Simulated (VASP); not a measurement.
# CoW3 (P1) in VASP: single point with PBEsol

Aim: the single point of CoW3 with PBEsol.

Program: VASP 6.6.1. These are calculated values, not measurements. Logs are shortened: lines on timing, memory, paths and dates and some standing lists are left out, and cuts for length are marked.

## (1) The cell of the first run

The typed cell holds 4 atoms: a = 3.876 Å, b = 3.893 Å, c = 3.806 Å, α = 90.28°, β = 90.36°, γ = 91.46°.

## (2) Single point, PBEsol

Contents of INCAR:

```
PREC = Accurate
ENCUT = 520
EDIFF = 1E-6
ISMEAR = 0
SIGMA = 0.15
LREAL = False
LASPH = True
NELM = 80
ALGO = Fast
ISIF = 2
LWAVE = False
LCHARG = True
GGA = PS
LELF = True
LVHAR = True
NBANDS = 34
```

Contents of KPOINTS:

```
Automatic mesh
0
Gamma
  10 10 10
```

Contents of POSCAR:

```
CoW3
1.0
    3.8758742338     -0.0494345057     -0.0122264322
   -0.0494345057      3.8929201300     -0.0093447133
   -0.0122264322     -0.0093447133      3.8059407643
Co W
1 3
Direct
   -0.0014910010      0.0001734596      0.0018175258
   -0.0007607890      0.4997520108      0.5009028581
    0.5026264861     -0.0008583002      0.4963145290
    0.4996253040      0.5009328298      0.0009650871
```

Potentials or basis: VASP PAW PBE potentials, release 64 (Co, W_sv).

Launch:

```
> cat potpaw_PBE.64/Co/POTCAR potpaw_PBE.64/W_sv/POTCAR > POTCAR
> mpirun -np 1 vasp_std > vasp.out
```

OUTCAR:

```text
PREC = Accurate
   ENCUT = 520
   EDIFF = 1E-6
   ISMEAR = 0
   LREAL = False
   LASPH = True
   NELM = 80
   ISIF = 2
   GGA = PS

 ion  position               nearest neighbor table
   1  0.999  0.000  0.002-   3 2.70   3 2.70   4 2.71   3 2.71   2 2.71   4 2.72   2 2.72   2 2.73
                             2 2.73   3 2.75   4 2.78   4 2.78
   2  0.999  0.500  0.501-   3 2.70   4 2.71   4 2.71   1 2.71   1 2.72   3 2.72   4 2.72   4 2.73
                             1 2.73   1 2.73   3 2.77   3 2.79
   3  0.503  0.999  0.496-   4 2.70   1 2.70   2 2.70   1 2.70   1 2.71   2 2.72   4 2.72   4 2.73
                             4 2.74   1 2.75   2 2.77   2 2.79
   4  0.500  0.501  0.001-   3 2.70   2 2.71   1 2.71   2 2.71   1 2.72   3 2.72   2 2.72   2 2.73
                             3 2.73   3 2.74   1 2.78   1 2.78

  LATTYP: Found a triclinic cell.
 ALAT       =     3.8762087576
 B/A-ratio  =     1.4352405343
 C/A-ratio  =     0.9818800051
 COS(alpha) =     0.0010446906
 COS(beta)  =     0.0063350421
 COS(gamma) =     0.7145512413

  Lattice vectors:

 A1 = (   3.8758742338,  -0.0494345057,  -0.0122264322)
 A2 = (   3.9253087395,  -3.9423546357,  -0.0028817189)
 A3 = (   0.0122264322,   0.0093447133,  -3.8059407643)

Analysis of symmetry for initial positions (statically):
=====================================================================
 Subroutine PRICEL returns:
 Original cell was already a primitive cell.

 Routine SETGRP: Setting up the symmetry group for a
 triclinic supercell.

 Subroutine GETGRP returns: Found  1 space group operations
 (whereof  1 operations were pure point group operations)
 out of a pool of  2 trial point group operations.

The static configuration has the point symmetry C_1 .

Analysis of symmetry for dynamics (positions and initial velocities):
=====================================================================
 Subroutine PRICEL returns:
 Original cell was already a primitive cell.

 Routine SETGRP: Setting up the symmetry group for a
 triclinic supercell.

 Subroutine GETGRP returns: Found  1 space group operations
 (whereof  1 operations were pure point group operations)
 out of a pool of  2 trial point group operations.

The dynamic configuration has the point symmetry C_1 .

 Subroutine INISYM returns: Found  1 space group operations
 (whereof  1 operations are pure point group operations),
 and found     1 'primitive' translations

----------------------------------------------------------------------------------------

                                     Primitive cell

  volume of cell :      57.4156

  direct lattice vectors                    reciprocal lattice vectors
     3.875874234 -0.049434506 -0.012226432     0.258050768  0.003278884  0.000837028
    -0.049434506  3.892920130 -0.009344713     0.003278884  0.256919754  0.000641347
    -0.012226432 -0.009344713  3.805940764     0.000837028  0.000641347  0.262751390

  length of vectors
     3.876208758  3.893245206  3.805971875     0.258072956  0.256941477  0.262753506

  position of ions in fractional coordinates (direct lattice)
     0.998508999  0.000173460  0.001817526
     0.999239211  0.499752011  0.500902858
     0.502626486  0.999141700  0.496314529
     0.499625304  0.500932830  0.000965087

  ion indices of the primitive-cell ions
   primitive index   ion index
                 1           1
                 2           2
                 3           3
                 4           4

----------------------------------------------------------------------------------------

 KPOINTS: Automatic mesh

Automatic generation of k-mesh.
 Grid dimensions read from file:
 generate k-points for:   10   10   10

 Generating k-lattice:

  Cartesian coordinates                     Fractional coordinates (reciprocal lattice)
     0.025805077  0.000327888  0.000083703     0.100000000  0.000000000  0.000000000
     0.000327888  0.025691975  0.000064135    -0.000000000  0.100000000 -0.000000000
     0.000083703  0.000064135  0.026275139     0.000000000  0.000000000  0.100000000

  Length of vectors
     0.025807296  0.025694148  0.026275351

  Shift w.r.t. Gamma in fractional coordinates (k-lattice)
     0.000000000  0.000000000  0.000000000

 Subroutine IBZKPT returns following result:
 ===========================================

 Found    504 irreducible k-points:

 Following reciprocal coordinates:
            Coordinates               Weight
  0.000000  0.000000  0.000000      1.000000
  0.100000  0.000000  0.000000      2.000000
  0.200000  0.000000  0.000000      2.000000
  0.300000 -0.000000  0.000000      2.000000
  0.400000 -0.000000 -0.000000      2.000000
  0.500000 -0.000000 -0.000000      1.000000
[... 16 lines left out ...]
 -0.400000  0.200000 -0.000000      2.000000
 -0.300000  0.200000 -0.000000      2.000000
 [... further k-points ...]
   k-points           NKPTS =    504   k-points in BZ     NKDIM =    504   number of bands    NBANDS=     34
   number of dos      NEDOS =    301   number of ions     NIONS =      4
   total plane-waves  NPLWV =  25200
   dimension x,y,z NGX =    30 NGY =   30 NGZ =   28
   dimension x,y,z NGXF=    60 NGYF=   60 NGZF=   56
   ions per type =               1   3
   NGX,Y,Z   is equivalent  to a cutoff of  12.87, 12.81, 12.23 a.u.
   NGXF,Y,Z  is equivalent  to a cutoff of  25.73, 25.62, 24.46 a.u.
 SYSTEM =  unknown system
   PREC   = accura    normal or accurate (medium, high low for compatibility)
   ISTART =      0    job   : 0-new  1-cont  2-samecut
   ICHARG =      2    charge: 1-file 2-atom 10-const
   ISPIN  =      1    spin polarized calculation?
   LNONCOLLINEAR =      F non collinear calculations
   LSORBIT =      F    spin-orbit coupling
   LASPH  =      T    aspherical Exc in radial PAW
   ENCUT  =  520.0 eV  38.22 Ry    6.18 a.u.   7.21  7.24  7.08*2*pi/ulx,y,z
   NELM   =     80;   NELMIN=  2; NELMDL= -5     # of ELM steps
   EDIFF  = 0.1E-05   stopping-criterion for ELM
   LREAL  =      F    real-space projection
   EDIFFG = 0.1E-04   stopping-criterion for IOM
   NSW    =      0    number of steps for IOM
   IBRION =     -1    ionic relax: 0-MD 1-quasi-New 2-CG
   NFREE  =      0    steps in history (QN), initial steepest desc. (CG)
   ISIF   =      2    stress and relaxation
   ISYM   =      2    0-nonsym 1-usesym 2-fastsym
   POTIM  = 0.5000    time-step for ionic-motion
   TEBEG  =    0.0;   TEEND  =   0.0 temperature during run
   PSTRESS=    0.0 pullay stress
   NELECT =      51.0000    total number of electrons
   NUPDOWN=      -1.0000    fix difference up-down
   EMIN   =  10.00;   EMAX   =-10.00  energy-range for DOS
   EFERMI =   0.00;   METHOD = LEGACY
   ISMEAR =     0;   SIGMA  =   0.15  broadening in eV -4-tet -1-fermi 0-gaus
   EFERMI_NEDOS =   21; number of points for ismear=-14 and -15
   IALGO  =     68    algorithm
   IMIX   =      4    mixing-type and parameters
     AMIX     =   0.40;   BMIX     =  1.00
     AMIX_MAG =   1.60;   BMIX_MAG =  1.00
  volume/ion in A,a.u.               =      14.35        96.86
  Fermi-wavevector in a.u.,A,eV,Ry     =   1.573699  2.973860 33.695209  2.476528
  Thomas-Fermi vector in A             =   2.674944
   LORBIT       =      0    0 simple, 1 ext, 2 COOP (PROOUT), +10 PAW based schemes
   GGA     = PS    functional components
   LHFCALC =     F    Hartree Fock is set to
   AEXX    =    0.0000 exact exchange contribution
   IVDW    =     0    specifies the selected vdW correction
   LEPSILON=     F    determine dielectric tensor
   LRPA    =     F    only Hartree local field effects (RPA)
 non-spin polarized calculation
 RMM-DIIS sequential band-by-band and
 Gauss-broadening in eV      SIGMA  =   0.15
  energy-cutoff  :      520.00
  volume of cell :       57.42
 maximum number of plane-waves:      1562
 NGX is ok and might be reduce to    30

 number of electron      51.0000024 magnetization

 Free energy of the ion-electron system (eV)
  ---------------------------------------------------
  ext. energy  EPLUGINS =         0.00000000
  ---------------------------------------------------
  free energy    TOTEN  =       -48.13349292 eV

  energy without entropy =      -48.07939338  energy(sigma->0) =      -48.10644315

 E-fermi :  10.8116     XC(G=0): -13.8126

 val. band max:       10.8113985454   @ k =  -0.2000  -0.0000   0.2000
 cond. band min:      10.8122574659   @ k =  -0.3000  -0.4000   0.2000
 fundamental gap:      0.0008589205
 Fermi energy:        10.8116316904

 k-point     1 :       0.0000    0.0000    0.0000
  band No.  band energies     occupation
      1     -62.7783      2.00000
      2     -62.6041      2.00000
      3     -62.5700      2.00000
      4     -27.5796      2.00000
      5     -27.5342      2.00000
      6     -27.4878      2.00000
[... 26 lines left out ...]
     33      16.7696      0.00000
     34      17.7607      0.00000

 k-point     2 :       0.1000    0.0000    0.0000
  band No.  band energies     occupation
      1     -62.7742      2.00000
      2     -62.6066      2.00000
      3     -62.5715      2.00000
      4     -27.5583      2.00000
      5     -27.5182      2.00000
      6     -27.4704      2.00000
[... 26 lines left out ...]
     33      16.4967      0.00000
     34      17.6949      0.00000

 k-point     3 :       0.2000    0.0000    0.0000
  band No.  band energies     occupation
      1     -62.7625      2.00000
      2     -62.6151      2.00000
      3     -62.5746      2.00000
      4     -27.5013      2.00000
      5     -27.4718      2.00000
      6     -27.4166      2.00000
[... 26 lines left out ...]
     33      15.8014      0.00000
     34      18.0394      0.00000
[... 704 lines left out ...]
 k-point    23 :      -0.4000    0.2000   -0.0000
  band No.  band energies     occupation
      1     -62.7163      2.00000
      2     -62.6453      2.00000
      3     -62.5902      2.00000
      4     -27.4516      2.00000
      5     -27.2770      2.00000
      6     -27.1771      2.00000
[... 26 lines left out ...]
     33      14.9963      0.00000
     34      15.9622      0.00000

 k-point    24 :      -0.3000    0.2000   -0.0000
  band No.  band energies     occupation
      1     -62.7346      2.00000
      2     -62.6302      2.00000
      3     -62.5871      2.00000
      4     -27.5185      2.00000
      5     -27.3451      2.00000
      6     -27.1769      2.00000
[... 26 lines left out ...]
     33      15.3118      0.00000
     34      16.0967      0.00000

 [... further k-points ...]

------------------------ aborting loop because EDIFF is reached ----------------------------------------

  FORCE on cell =-STRESS in cart. coord.  units (eV):
  Direction    XX          YY          ZZ          XY          YZ          ZX
  --------------------------------------------------------------------------------------
  -------------------------------------------------------------------------------------
  Total        0.3268458      0.2577766      0.4226680      1.1121866      0.2265822      0.3061426
  in kB        9.1206050      7.1932353     11.7945180     31.0354770      6.3227574      8.5428850
  external PRESSURE =       9.3694528 kB  Pullay stress =       0.0000000 kB

 VOLUME and BASIS-vectors are now :
 -----------------------------------------------------------------------------
  energy-cutoff  :      520.00
  volume of cell :       57.42
      direct lattice vectors                 reciprocal lattice vectors
     3.875874234 -0.049434506 -0.012226432     0.258050768  0.003278884  0.000837028
    -0.049434506  3.892920130 -0.009344713     0.003278884  0.256919754  0.000641347
    -0.012226432 -0.009344713  3.805940764     0.000837028  0.000641347  0.262751390

 POSITION                                       TOTAL-FORCE (eV/Angst)
 -----------------------------------------------------------------------------------
      3.87006     -0.04870     -0.00529         0.089846      0.015784     -0.103412
      3.84210      1.89142      1.88952         0.142614     -0.005951      0.028210
      1.89266      3.86009      1.87346        -0.193416      0.084126      0.262746
      1.91171      1.92538     -0.00712        -0.039043     -0.093959     -0.187544
 -----------------------------------------------------------------------------------
    total drift:                                0.000025      0.000016     -0.000114

  FREE ENERGIE OF THE ION-ELECTRON SYSTEM (eV)
  ---------------------------------------------------
  free  energy   TOTEN  =       -48.1334929163 eV

  energy  without entropy=      -48.0793933799  energy(sigma->0) =      -48.10644315
```

It took 17 min on 1 thread of Intel Xeon 8259CL, shared host; peak memory 0.81 GiB.

Results:

* Free energy: -48.1335 eV
* Pressure: 0.9 GPa
* Largest force: 0.337 eV/Å
* Band gap on the k mesh: zero (an odd number of electrons rules out a gap without spin polarisation)

Forces on the atoms (eV/Å):
```
Co   0.090  0.016 -0.103
W    0.143 -0.006  0.028
W   -0.193  0.084  0.263
W   -0.039 -0.094 -0.188
```

Levels at points of the mesh, in eV from the Fermi level:
```tsv
k point	band 22	band 23	band 24	band 25	band 26	band 27	band 28	band 29	band 30	band 31
(0.00, 0.00, 0.00)	-0.96	0.35	0.48	2.92	2.98	3.01	3.10	3.15	3.46	4.20
(0.50, 0.00, 0.00)	-1.92	-1.08	-0.01	0.27	0.30	0.63	1.03	1.87	1.88	2.00
(0.00, 0.50, 0.00)	-1.92	-1.10	-0.07	0.28	0.31	0.59	1.05	1.85	1.90	2.04
(0.50, 0.50, 0.00)	-1.97	-1.93	-1.84	-0.99	0.50	0.63	0.71	1.07	1.24	2.47
(0.00, 0.00, 0.50)	-1.90	-1.00	0.13	0.26	0.29	0.81	0.97	1.59	2.00	2.00
(0.50, 0.00, 0.50)	-2.06	-2.03	-1.84	-0.96	0.59	0.62	1.00	1.14	1.18	2.67
(0.00, 0.50, 0.50)	-2.04	-2.01	-1.84	-0.96	0.58	0.61	1.00	1.12	1.15	2.63
(0.50, 0.50, 0.50)	-1.02	-0.87	-0.57	0.43	0.49	0.67	1.32	2.45	2.50	2.75
```

Caveat: the PAW data sets were made with another functional, which shifts forces and pressure a little; spin-orbit coupling is left out, which moves the levels of the heavy elements; the run has no spin polarisation.
